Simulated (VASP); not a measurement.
# B3N in VASP: single point with PBE

Aim: the single point of B3N with PBE.

Everything below comes from runs of VASP 6.6.1. Logs are shortened: lines on timing, memory, paths and dates and some standing lists are left out, and cuts for length are marked.

## (1) The cell of the first run

The typed cell holds 8 atoms: a = 3.650 Å, b = 3.650 Å, c = 3.920 Å, α = 90.00°, β = 90.00°, γ = 90.00°.

The cell was generated, and may not be a known phase.

## (2) Single point, PBE

INCAR reads:

```
ALGO = Normal
EDIFF = 1E-6
ENCUT = 600
GGA = PE
GGA_COMPAT = False
ISIF = 2
ISMEAR = 0
LASPH = True
LCHARG = True
LELF = True
LREAL = False
LVHAR = True
LWAVE = False
NBANDS = 24
NELM = 120
PREC = Accurate
SIGMA = 0.2
```

KPOINTS reads:

```
k-points
0
Gamma
  4 4 3
```

POSCAR reads:

```
B3N
1.0
    3.6496714443      0.0000000000      0.0000000000
    0.0000000000      3.6496714443      0.0000000000
    0.0000000000      0.0000000000      3.9204832038
B N
6 2
Direct
    0.0000000000      0.5000000000      0.4999593371
    0.0000000000      0.5000000000     -0.0000406629
    0.5000000000      0.0000000000      1.0000406629
    0.5000000000      0.0000000000      0.5000406629
    0.0000000000      0.0000000000      0.0000000000
    0.5000000000      0.5000000000      0.5000000000
    0.0000000000      0.0000000000      0.5000000000
    0.5000000000      0.5000000000      0.0000000000
```

Potentials or basis: VASP PAW PBE potentials, release 64 (B, N).

On the command line:

```console
cat potpaw_PBE.64/B/POTCAR potpaw_PBE.64/N/POTCAR > POTCAR
mpirun -np 1 vasp_std > vasp.out
```

OUTCAR:

```text
EDIFF = 1E-6
   ENCUT = 600
   GGA = PE
   ISIF = 2
   ISMEAR = 0
   LASPH = True
   LREAL = False
   NELM = 120
   PREC = Accurate

 ion  position               nearest neighbor table
   1  0.000  0.500  0.500-   6 1.82   7 1.82   7 1.82   6 1.82   2 1.96   2 1.96
   2  0.000  0.500  1.000-   5 1.82   8 1.82   5 1.82   8 1.82   1 1.96   1 1.96
   3  0.500  0.000  0.000-   5 1.82   8 1.82   8 1.82   5 1.82   4 1.96   4 1.96
   4  0.500  0.000  0.500-   6 1.82   7 1.82   6 1.82   7 1.82   3 1.96   3 1.96
   5  0.000  0.000  0.000-   2 1.82   3 1.82   2 1.82   3 1.82   7 1.96   7 1.96
   6  0.500  0.500  0.500-   1 1.82   4 1.82   4 1.82   1 1.82   8 1.96   8 1.96
   7  0.000  0.000  0.500-   1 1.82   4 1.82   1 1.82   4 1.82   5 1.96   5 1.96
   8  0.500  0.500  0.000-   2 1.82   3 1.82   3 1.82   2 1.82   6 1.96   6 1.96

  LATTYP: Found a simple tetragonal cell.
 ALAT       =     3.6496714443
 C/A-ratio  =     1.0742016819

  Lattice vectors:

 A1 = (   3.6496714443,   0.0000000000,   0.0000000000)
 A2 = (   0.0000000000,   3.6496714443,   0.0000000000)
 A3 = (   0.0000000000,   0.0000000000,   3.9204832038)

Analysis of symmetry for initial positions (statically):
=====================================================================
 Subroutine PRICEL returns:
 Original cell was already a primitive cell.

 Routine SETGRP: Setting up the symmetry group for a
 simple tetragonal supercell.

 Subroutine GETGRP returns: Found 16 space group operations
 (whereof  8 operations were pure point group operations)
 out of a pool of 16 trial point group operations.

The static configuration has the point symmetry D_2d.
 The point group associated with its full space group is D_4h.

Analysis of symmetry for dynamics (positions and initial velocities):
=====================================================================
 Subroutine PRICEL returns:
 Original cell was already a primitive cell.

 Routine SETGRP: Setting up the symmetry group for a
 simple tetragonal supercell.

 Subroutine GETGRP returns: Found 16 space group operations
 (whereof  8 operations were pure point group operations)
 out of a pool of 16 trial point group operations.

The dynamic configuration has the point symmetry D_2d.
 The point group associated with its full space group is D_4h.

 Subroutine INISYM returns: Found 16 space group operations
 (whereof  8 operations are pure point group operations),
 and found     1 'primitive' translations

----------------------------------------------------------------------------------------

                                     Primitive cell

  volume of cell :      52.2212

  direct lattice vectors                    reciprocal lattice vectors
     3.649671444  0.000000000  0.000000000     0.273997267  0.000000000  0.000000000
     0.000000000  3.649671444  0.000000000     0.000000000  0.273997267  0.000000000
     0.000000000  0.000000000  3.920483204     0.000000000  0.000000000  0.255070599

  length of vectors
     3.649671444  3.649671444  3.920483204     0.273997267  0.273997267  0.255070599

  position of ions in fractional coordinates (direct lattice)
     0.000000000  0.500000000  0.499959337
     0.000000000  0.500000000  0.999959337
     0.500000000  0.000000000  0.000040663
     0.500000000  0.000000000  0.500040663
     0.000000000  0.000000000  0.000000000
     0.500000000  0.500000000  0.500000000
     0.000000000  0.000000000  0.500000000
     0.500000000  0.500000000  0.000000000

  ion indices of the primitive-cell ions
   primitive index   ion index
                 1           1
                 2           2
                 3           3
                 4           4
                 5           5
                 6           6
                 7           7
                 8           8

----------------------------------------------------------------------------------------

 KPOINTS: k-points

Automatic generation of k-mesh.
 Grid dimensions read from file:
 generate k-points for:    4    4    3

 Generating k-lattice:

  Cartesian coordinates                     Fractional coordinates (reciprocal lattice)
     0.068499317  0.000000000  0.000000000     0.250000000  0.000000000  0.000000000
     0.000000000  0.068499317  0.000000000     0.000000000  0.250000000  0.000000000
     0.000000000  0.000000000  0.085023533     0.000000000  0.000000000  0.333333333

  Length of vectors
     0.068499317  0.068499317  0.085023533

  Shift w.r.t. Gamma in fractional coordinates (k-lattice)
     0.000000000  0.000000000  0.000000000

 Subroutine IBZKPT returns following result:
 ===========================================

 Found     12 irreducible k-points:

 Following reciprocal coordinates:
            Coordinates               Weight
  0.000000  0.000000  0.000000      1.000000
  0.250000  0.000000  0.000000      4.000000
  0.500000  0.000000  0.000000      2.000000
  0.250000  0.250000  0.000000      4.000000
  0.500000  0.250000  0.000000      4.000000
  0.500000  0.500000  0.000000      1.000000
  0.000000  0.000000  0.333333      2.000000
  0.250000  0.000000  0.333333      8.000000
  0.500000  0.000000  0.333333      4.000000
  0.250000  0.250000  0.333333      8.000000
  0.500000  0.250000  0.333333      8.000000
  0.500000  0.500000  0.333333      2.000000
   k-points           NKPTS =     12   k-points in BZ     NKDIM =     12   number of bands    NBANDS=     24
   number of dos      NEDOS =    301   number of ions     NIONS =      8
   total plane-waves  NPLWV =  28800
   dimension x,y,z NGX =    30 NGY =   30 NGZ =   32
   dimension x,y,z NGXF=    60 NGYF=   60 NGZF=   64
   ions per type =               6   2
   NGX,Y,Z   is equivalent  to a cutoff of  13.67, 13.67, 13.57 a.u.
   NGXF,Y,Z  is equivalent  to a cutoff of  27.33, 27.33, 27.14 a.u.
 SYSTEM =  unknown system
   PREC   = accura    normal or accurate (medium, high low for compatibility)
   ISTART =      0    job   : 0-new  1-cont  2-samecut
   ICHARG =      2    charge: 1-file 2-atom 10-const
   ISPIN  =      1    spin polarized calculation?
   LNONCOLLINEAR =      F non collinear calculations
   LSORBIT =      F    spin-orbit coupling
   LASPH  =      T    aspherical Exc in radial PAW
   ENCUT  =  600.0 eV  44.10 Ry    6.64 a.u.   7.29  7.29  7.83*2*pi/ulx,y,z
   NELM   =    120;   NELMIN=  2; NELMDL= -5     # of ELM steps
   EDIFF  = 0.1E-05   stopping-criterion for ELM
   LREAL  =      F    real-space projection
   EDIFFG = 0.1E-04   stopping-criterion for IOM
   NSW    =      0    number of steps for IOM
   IBRION =     -1    ionic relax: 0-MD 1-quasi-New 2-CG
   NFREE  =      0    steps in history (QN), initial steepest desc. (CG)
   ISIF   =      2    stress and relaxation
   ISYM   =      2    0-nonsym 1-usesym 2-fastsym
   POTIM  = 0.5000    time-step for ionic-motion
   TEBEG  =    0.0;   TEEND  =   0.0 temperature during run
   PSTRESS=    0.0 pullay stress
   NELECT =      28.0000    total number of electrons
   NUPDOWN=      -1.0000    fix difference up-down
   EMIN   =  10.00;   EMAX   =-10.00  energy-range for DOS
   EFERMI =   0.00;   METHOD = LEGACY
   ISMEAR =     0;   SIGMA  =   0.20  broadening in eV -4-tet -1-fermi 0-gaus
   EFERMI_NEDOS =   21; number of points for ismear=-14 and -15
   IALGO  =     38    algorithm
   IMIX   =      4    mixing-type and parameters
     AMIX     =   0.40;   BMIX     =  1.00
     AMIX_MAG =   1.60;   BMIX_MAG =  1.00
  volume/ion in A,a.u.               =       6.53        44.05
  Fermi-wavevector in a.u.,A,eV,Ry     =   1.329980  2.513298 24.066624  1.768847
  Thomas-Fermi vector in A             =   2.459102
   LORBIT       =      0    0 simple, 1 ext, 2 COOP (PROOUT), +10 PAW based schemes
   GGA     = PE    functional components
   LHFCALC =     F    Hartree Fock is set to
   AEXX    =    0.0000 exact exchange contribution
   IVDW    =     0    specifies the selected vdW correction
   LEPSILON=     F    determine dielectric tensor
   LRPA    =     F    only Hartree local field effects (RPA)
 non-spin polarized calculation
 Gauss-broadening in eV      SIGMA  =   0.20
  energy-cutoff  :      600.00
  volume of cell :       52.22
 maximum number of plane-waves:      1770
 NGX is ok and might be reduce to    30

 number of electron      27.9999999 magnetization

 Free energy of the ion-electron system (eV)
  ---------------------------------------------------
  ext. energy  EPLUGINS =         0.00000000
  ---------------------------------------------------
  free energy    TOTEN  =       -47.14445154 eV

  energy without entropy =      -47.11024672  energy(sigma->0) =      -47.12734913

 E-fermi :   7.1156     XC(G=0): -12.6427

 val. band max:        7.0648172058   @ k =   0.2500   0.0000   0.0000
 cond. band min:       7.3044720181   @ k =   0.2500   0.0000   0.3333
 fundamental gap:      0.2396548123
 Fermi energy:         7.1156376681

 k-point     1 :       0.0000    0.0000    0.0000
  band No.  band energies     occupation
      1     -11.3654      2.00000
      2      -7.6196      2.00000
      3      -1.9068      2.00000
      4      -1.7762      2.00000
      5      -1.7762      2.00000
      6       0.7254      2.00000
[... 16 lines left out ...]
     23      16.6904      0.00000
     24      18.6286      0.00000

 k-point     2 :       0.2500    0.0000    0.0000
  band No.  band energies     occupation
      1     -10.9079      2.00000
      2      -8.1929      2.00000
      3      -2.8255      2.00000
      4      -1.3210      2.00000
      5      -1.2152      2.00000
      6      -0.7213      2.00000
[... 16 lines left out ...]
     23      18.0386      0.00000
     24      18.5006      0.00000
[... 241 lines left out ...]
     23      15.9891      0.00000
     24      15.9891      0.00000

 k-point    12 :       0.5000    0.5000    0.3333
  band No.  band energies     occupation
      1      -8.7757      2.00000
      2      -8.7757      2.00000
      3      -3.7479      2.00000
      4      -3.7479      2.00000
      5      -2.0429      2.00000
      6      -2.0429      2.00000
[... 16 lines left out ...]
     23      14.1167      0.00000
     24      14.1167      0.00000

------------------------ aborting loop because EDIFF is reached ----------------------------------------

  FORCE on cell =-STRESS in cart. coord.  units (eV):
  Direction    XX          YY          ZZ          XY          YZ          ZX
  --------------------------------------------------------------------------------------
  -------------------------------------------------------------------------------------
  Total       -0.2022112     -0.2022112     -0.2773186      0.0000000      0.0000000      0.0000000
  in kB       -6.2039545     -6.2039545     -8.5082916      0.0000000      0.0000000      0.0000000
  external PRESSURE =      -6.9720669 kB  Pullay stress =       0.0000000 kB

 VOLUME and BASIS-vectors are now :
 -----------------------------------------------------------------------------
  energy-cutoff  :      600.00
  volume of cell :       52.22
      direct lattice vectors                 reciprocal lattice vectors
     3.649671444  0.000000000  0.000000000     0.273997267  0.000000000  0.000000000
     0.000000000  3.649671444  0.000000000     0.000000000  0.273997267  0.000000000
     0.000000000  0.000000000  3.920483204     0.000000000  0.000000000  0.255070599

 POSITION                                       TOTAL-FORCE (eV/Angst)
 -----------------------------------------------------------------------------------
      0.00000      1.82484      1.96008         0.000000      0.000000      0.001041
      0.00000      1.82484      3.92032         0.000000      0.000000      0.001041
      1.82484      0.00000      0.00016         0.000000     -0.000000     -0.001041
      1.82484      0.00000      1.96040         0.000000     -0.000000     -0.001041
      0.00000      0.00000      0.00000         0.000000     -0.000000      0.000000
      1.82484      1.82484      1.96024         0.000000      0.000000      0.000000
      0.00000      0.00000      1.96024         0.000000      0.000000      0.000000
      1.82484      1.82484      0.00000         0.000000     -0.000000      0.000000
 -----------------------------------------------------------------------------------
    total drift:                                0.000000      0.000000     -0.000000

  FREE ENERGIE OF THE ION-ELECTRON SYSTEM (eV)
  ---------------------------------------------------
  free  energy   TOTEN  =       -47.1444515399 eV

  energy  without entropy=      -47.1102467198  energy(sigma->0) =      -47.12734913
```

Run time: 17 s. Hardware: 1 thread of Intel Xeon (Emerald Rapids), shared host; peak memory 0.17 GiB.

What came out:

```yaml
Free_energy: -47.1445 eV
Pressure: -0.7 GPa
Band_gap_on_the_k_mesh: zero (bands 14 and 15 overlap by 2.91 eV)
```

Caveat: the k points lie up to 0.53 Å⁻¹ apart, too coarse for converged energies and pressures of a metal.

The gap in the log of VASP goes by the Fermi energy; the results here count the filled bands.